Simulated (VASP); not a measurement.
A run of VASP 6.6.1:

Contents of INCAR:

```
ALGO = Normal
EDIFF = 1E-6
ENCUT = 520
GGA = PS
ISIF = 2
ISMEAR = 0
ISPIN = 2
LASPH = T
LCHARG = F
LMAXMIX = 6
LORBIT = 11
LREAL = F
LWAVE = F
MAGMOM = 0.65 0
NBANDS = 26
NELM = 150
PREC = Accurate
SIGMA = 0.05
```

Contents of KPOINTS:

```
k-points
0
Gamma
  12 12 10
```

The input POSCAR:

```
YbN
1.0
    3.2599928815      0.0000000000      0.0000000000
   -1.6299964407      2.8232366515      0.0000000000
    0.0000000000      0.0000000000      2.9656818206
Yb N
1 1
Direct
    0.0088550848      0.0177101696      0.0000000000
    0.6666666667      0.3333333333      0.5000000000
```

Potentials or basis: VASP PAW PBE potentials, release 64 (Yb, N).

Command:

```console
$ cat potpaw_PBE.64/Yb/POTCAR potpaw_PBE.64/N/POTCAR > POTCAR
$ mpirun -np 1 vasp_std > vasp.out
```

Hardware: 1 thread of AMD EPYC 9R45 96-Core Processor (Zen 5), on a shared host.

Estimate the wall time of this run.

Wall time 6.2 min on 1 thread of AMD EPYC 9R45 96-Core Processor (Zen 5), on a shared host, peak memory 0.36 GiB. Counts: scf iterations 25, k points 258.
